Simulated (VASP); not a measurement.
Write the native input for VASP 6.6.1 that does the following.

```
Task                   : relaxation of cell and atoms
Functional             : PBEsol
Potentials or basis    : VASP PAW PBE potentials, release 64 (Sn_d)
Cutoff                 : 500 eV
k mesh                 : 4 × 4 × 4
Occupations            : gaussian, width 0.1 eV
Spin                   : no spin polarisation
Dipole correction      : no
Second try             : timeout
Further INCAR settings : ALGO = Normal; EDIFF = 1e-07; IBRION = 2; EDIFFG = -0.04; NSW = 90; ISIF = 3
```

The structure of Sn lies in POSCAR:

```
Sn
1.0
    2.0670106638     -6.5569824684      0.0000000000
    2.0670106638      6.5569824684      0.0000000000
    0.0000000000      0.0000000000      5.4703968022
Sn
4
Direct
    0.0980000000      0.9020000000      0.9100000000
    0.5980000000      0.4020000000      0.5900000000
    0.9020000000      0.0980000000      0.0900000000
    0.4020000000      0.5980000000      0.4100000000
```

These files were run (other wordings do the same):

INCAR

```
SYSTEM = Sn
PREC = Accurate
ENCUT = 500
EDIFF = 1E-7
ISMEAR = 0
SIGMA = 0.1
LREAL = .FALSE.
LASPH = .TRUE.
NELM = 120
ALGO = Normal
ISIF = 3
LWAVE = .FALSE.
LCHARG = .FALSE.
GGA = PS
IBRION = 2
NSW = 90
EDIFFG = -0.04
GGA_COMPAT = .FALSE.
NELMIN = 4
KPAR = 8
```

KPOINTS

```
regular mesh
0
G
  4 4 4
  0 0 0
```

Potentials or basis: VASP PAW PBE potentials, release 64 (Sn_d).

Launch:

```sh
$ cat potpaw_PBE.64/Sn_d/POTCAR > POTCAR
$ mpirun -np 8 vasp_std > vasp.out
```

It gave:

```yaml
Relaxed_volume: 28.75 Å³/atom
Relaxed_cell: a = 5.896 Å, b = 5.896 Å, c = 4.169 Å, α = 90.00°, β = 90.00°, γ = 127.50°
Space_group_after_relaxing_to_0.1_Å: Cmce (No. 64)
Energy_gained_by_relaxing: 564.4 meV/atom
Ionic_steps: 34
Pressure_after_relaxing: -0.1 GPa
Largest_force_after_relaxing: 0.033 eV/Å
Band_gap_on_the_k_mesh: zero (bands 28 and 29 overlap by 2.12 eV)
```

Caveat: the k points lie up to 0.38 Å⁻¹ apart in the final cell, too coarse for converged energies and pressures of a metal; the volume moved by over 15 % at a fixed basis, so the end points are rough; the PAW data sets were made with another functional, which shifts forces and pressure a little; spin-orbit coupling is left out, which moves the levels of the heavy elements.

Run time: 21 min on 8 MPI ranks on Intel(R) Xeon(R) Platinum 8375C CPU @ 2.90GHz (Ice Lake), on a shared host, peak memory 0.38 GiB a rank.
